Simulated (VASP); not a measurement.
ZnSe: single point with PBE

The system is ZnSe.

```
Zn Se
1.0
     0.00000    2.83380    2.83380
     2.83380    0.00000    2.83380
     2.83380    2.83380    0.00000
Zn Se
1 1
Direct
  0.01588 0.01588 0.98412
  0.75000 0.75000 0.75000
```

This cell differs from its parent crystal: one atom moved.

- Program: VASP 6.6.1
- Task: single point
- Functional: PBE
- Potentials or basis: VASP PAW PBE potentials, release 64 (Zn, Se)
- Cutoff: 500 eV
- k mesh: 8 × 8 × 8
- Occupations: gaussian, width 0.02 eV
- Spin: no spin polarisation

```json
{
 "Pressure": "2.6 GPa",
 "Largest force": "0.511 eV/Å",
 "Band gap on the k mesh": "1.21 eV, direct"
}
```

Forces on the atoms (eV/Å):
```
Zn   0.000  0.000 -0.511
Se   0.000  0.000  0.511
```

Stress tensor (GPa, compression positive):
```
 2.64 -1.87  0.00
-1.87  2.64  0.00
 0.00  0.00  2.41
```

Levels at points of the mesh, in eV from the valence-band top:
```tsv
k point	band 7	band 8	band 9	band 10	band 11	band 12
(0.00, 0.00, 0.00)	-0.20	-0.08	0.00	1.21	5.66	5.71
(0.50, 0.00, 0.00)	-5.43	-1.09	-0.85	2.55	6.14	6.57
(0.00, 0.00, 0.50)	-5.19	-1.07	-0.81	2.37	6.03	6.45
(0.50, 0.50, 0.00)	-4.83	-2.33	-2.22	2.83	3.44	10.63
(0.00, 0.50, 0.50)	-4.85	-2.27	-2.26	2.89	3.37	10.64
```

Run time: 26 s on 1 thread of Intel(R) Xeon(R) 6975P-C (Granite Rapids), with other jobs on the host, peak memory 0.21 GiB.

Caveat: the cell differs from its parent crystal (one atom moved).
